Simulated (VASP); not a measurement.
Set up this calculation in VASP 6.6.1, as the native input.

| Quantity | Value |
| --- | --- |
| Task | single point |
| Functional | PBE |
| Potentials or basis | VASP PAW PBE potentials, release 64 (Cu, I) |
| Cutoff | 600 eV |
| k mesh | 6 × 6 × 6 |
| Occupations | gaussian, width 0.02 eV |
| Spin | no spin polarisation |
| Dipole correction | no |
| Further INCAR settings | ALGO = Normal; EDIFF = 1e-06; NBANDS = 16 |

The structure of CuI lies in POSCAR:

```
CuI
1.0
    0.0000000000      3.0315000000      3.0315000000
    3.0315000000      0.0000000000      3.0315000000
    3.0315000000      3.0315000000      0.0000000000
Cu I
1 1
Direct
    0.2500000000      0.2500000000      0.2500000000
    0.0000000000      0.0000000000      0.0000000000
```

One way to write it, as run:

INCAR

```
SYSTEM = CuI
PREC     = Accurate       ! precision mode
ENCUT    = 600            ! plane-wave cutoff, eV
EDIFF    = 1E-6           ! SCF threshold, eV
ISMEAR   = 0              ! smearing method
SIGMA    = 0.02           ! smearing width, eV
LREAL    = .FALSE.        ! projectors in reciprocal space
LASPH    = .TRUE.         ! aspherical terms in the spheres
NELM     = 120            ! most SCF steps
ALGO     = Normal         ! electronic algorithm
ISIF     = 2              ! what is computed and relaxed
LWAVE    = .FALSE.        ! write WAVECAR
LCHARG   = .FALSE.        ! write CHGCAR
GGA      = PE             ! functional
NBANDS   = 16             ! bands
GGA_COMPAT= .FALSE.
```

KPOINTS

```
regular mesh
0
G
  6 6 6
  0 0 0
```

Potentials or basis: VASP PAW PBE potentials, release 64 (Cu, I).

Run with:

```console
$ cat potpaw_PBE.64/Cu/POTCAR potpaw_PBE.64/I/POTCAR > POTCAR
$ mpirun -np 1 vasp_std > vasp.out
```

Results of the run:

- Pressure: 0.4 GPa
- Band gap on the k mesh: 1.14 eV

Caveat: spin-orbit coupling is left out, which moves the levels of the heavy elements.

Run time: 22 s on 1 thread of Intel Xeon 8481C, on a shared host, peak memory 0.21 GiB.
